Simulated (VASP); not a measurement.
A run of VASP 6.6.1 is set up as follows.

INCAR

```
SYSTEM = BaTiO3
PREC     = Accurate       ! precision mode
ENCUT    = 1340           ! plane-wave cutoff, eV
EDIFF    = 1E-6           ! SCF threshold, eV
ISMEAR   = -1             ! smearing method
SIGMA    = 0.05           ! smearing width, eV
LREAL    = .False.        ! projectors in reciprocal space
LASPH    = .True.         ! aspherical terms in the spheres
NELM     = 120            ! most SCF steps
ALGO     = Normal         ! electronic algorithm
ISIF     = 2              ! what is computed and relaxed
LWAVE    = .False.        ! write WAVECAR
LCHARG   = .False.        ! write CHGCAR
GGA      = B5             ! functional
ALDAX    = 1.0          
AGGAX    = 1.0          
AGGAC    = 1.0          
ALDAC    = 0.0          
NBANDS   = 28             ! bands
GGA_COMPAT= .False.
```

File KPOINTS:

```
Automatic mesh
0
Gamma
  7 7 7
  0 0 0
```

The input POSCAR:

```
BaTiO3
1.0
    3.9750615540      0.0000000000      0.0000000000
    0.0000000000      3.9750615540      0.0000000000
    0.0000000000      0.0000000000      4.5344518842
Ba Ti O
1 1 3
Direct
    0.0000000000      0.0000000000     -0.0365207041
    0.5000000000      0.5000000000      0.4584544652
    0.0000000000      0.5000000000      0.5284296200
    0.5000000000      0.0000000000      0.5284296200
    0.5000000000      0.5000000000      0.0642069988
```

Potentials or basis: VASP PAW PBE potentials, release 64 (Ba_sv, Ti_sv, O_h).

Command:

```sh
$ cat potpaw_PBE.64/Ba_sv/POTCAR potpaw_PBE.64/Ti_sv/POTCAR potpaw_PBE.64/O_h/POTCAR > POTCAR
$ mpirun -np 1 vasp_std > vasp.out
```

Predict the pressure.

1.4 GPa.

What does it give for the band gap on the k mesh?

1.89 eV (least direct gap 2.50 eV).

Stress tensor (GPa, compression positive):
```
1.35 0.00 0.00
0.00 1.35 0.00
0.00 0.00 1.60
```

Caveat: the PAW data sets were made with another functional, which shifts forces and pressure a little; spin-orbit coupling is left out, which moves the levels of the heavy elements. A k mesh can miss the band edges.

The BLYP single point behind this (5 atoms in its input) took 5 min on one MPI rank of Intel Xeon Platinum 8488C (Sapphire Rapids). The host was shared with other jobs.
